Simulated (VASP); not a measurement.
Wanted: the native input for a VASP 6.6.1 run.

```
Task                   : single point
Functional             : PBEsol
Potentials or basis    : VASP PAW PBE potentials, release 64 (Ga_d, N)
Cutoff                 : 520 eV
k mesh                 : 12 × 12 × 1
Occupations            : gaussian, width 0.04 eV
Spin                   : no spin polarisation
Dipole correction      : yes
Further INCAR settings : ALGO = Normal; EDIFF = 1e-06; NBANDS = 16; NELMDL = -8
```

The structure of GaN lies in POSCAR:

```
GaN
1.0
    3.2387060409      0.0000000000      0.0000000000
   -1.6193530205      2.8048017068      0.0000000000
    0.0000000000      0.0000000000     21.5600000000
Ga N
1 1
Direct
    0.3333333333      0.6666666667      0.6542372117
    0.0000000000      0.0000000000      0.6546240113
```

One way to write it, as run:

INCAR

```
ALGO = Normal ; DIPOL = 0.5 0.5 0.654
EDIFF = 1E-6 ; ENCUT = 520
GGA = PS ; GGA_COMPAT = False
IDIPOL = 3 ; ISIF = 2
ISMEAR = 0 ; LASPH = True
LCHARG = True ; LDIPOL = True
LELF = True ; LREAL = False
LVACPOTAV = True ; LVHAR = True
LWAVE = False ; NBANDS = 16
NELM = 120 ; NELMDL = -8
PREC = Accurate ; SIGMA = 0.04
```

KPOINTS

```
k-points
0
Gamma
  12 12 1
```

Potentials or basis: VASP PAW PBE potentials, release 64 (Ga_d, N).

The run is started by

```bash
$ cat potpaw_PBE.64/Ga_d/POTCAR potpaw_PBE.64/N/POTCAR > POTCAR
$ mpirun -np 1 vasp_std > vasp.out
```

Results of the run:

```json
{"Largest force": "0.033 eV/Å", "Band gap on the k mesh": "2.02 eV (least direct gap 2.40 eV)"}
```

Caveat: the PAW data sets were made with another functional, which shifts forces and pressure a little.

It took 93 s on 1 thread of Intel(R) Xeon(R) Processor (Emerald Rapids), on a shared host, peak memory 0.31 GiB.
